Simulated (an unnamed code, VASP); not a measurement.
**MnF2: VASP beside the unnamed code**

```
CELL_PARAMETERS angstrom
4.98405 0.00000 0.00000
0.00000 4.98405 0.00000
0.00000 0.00000 3.36537
ATOMIC_POSITIONS crystal
Mn 0.00000 0.00000 0.00000
Mn 0.50000 0.50000 0.50000
F 0.30536 0.30536 0.00000
F 0.19464 0.80536 0.50000
F 0.69464 0.69464 0.00000
F 0.80536 0.19464 0.50000
```

Alike in both runs: task single point; functional PBE; k mesh 3 × 3 × 4; occupations gaussian, width 0.05 eV; collinear spin; Hubbard terms Mn d U = 3.9 eV.

|  | VASP | unnamed code |
| --- | --- | --- |
| version | VASP 6.6.1 | unnamed code |
| potentials or method | VASP PAW PBE potentials, release 64 (Mn_sv, F) | scalar-relativistic, plane waves, PAW |
| plane-wave cutoff (eV) | 700 | 420 |
| valence electrons in the cell | 58 | 58 |

```tsv
	VASP	unnamed code	unnamed code less VASP
gap on the k mesh at the Fermi level (eV)	3.46	3.64	+0.177
least direct gap on the mesh (eV)	3.49	3.66	+0.176
pressure (GPa)	-2.0	-0.3	+1.65
traceless stress, the component that is largest in VASP (GPa)	-0.33	-0.08	+0.251
rms of the force components (eV/Å)	0.003	0.005	+0.0017
net moment per atom (μB)	0.00	0.00	0.000
size of the moment on the site where the two differ most (μB)	4.57	4.28	-0.288
```

Site moments also hang on the region over which each program counts them. The programs project onto different local orbitals, so the same U acts differently, and such runs can settle in different states. Atom by atom the forces differ by 0.002 eV/Å (rms over components).

The k mesh is coarse, so the values compare programs but aren't converged.

Time and hardware:

- unnamed code: 3.4 s of wall time on 8 threads of an Intel Xeon Platinum 8259CL (Skylake/Cascade Lake), started by `dft run input.yaml --threads 8 --pin off --max-ram 22528MiB --backend cpu --events-out ev --progress --plain --runs-dir out`.

Each time is that of a single run on a host shared with other jobs, which can slow it. A run may also have computed things that aren't shown. The unnamed code was a development build. These times show the scale of the cost.
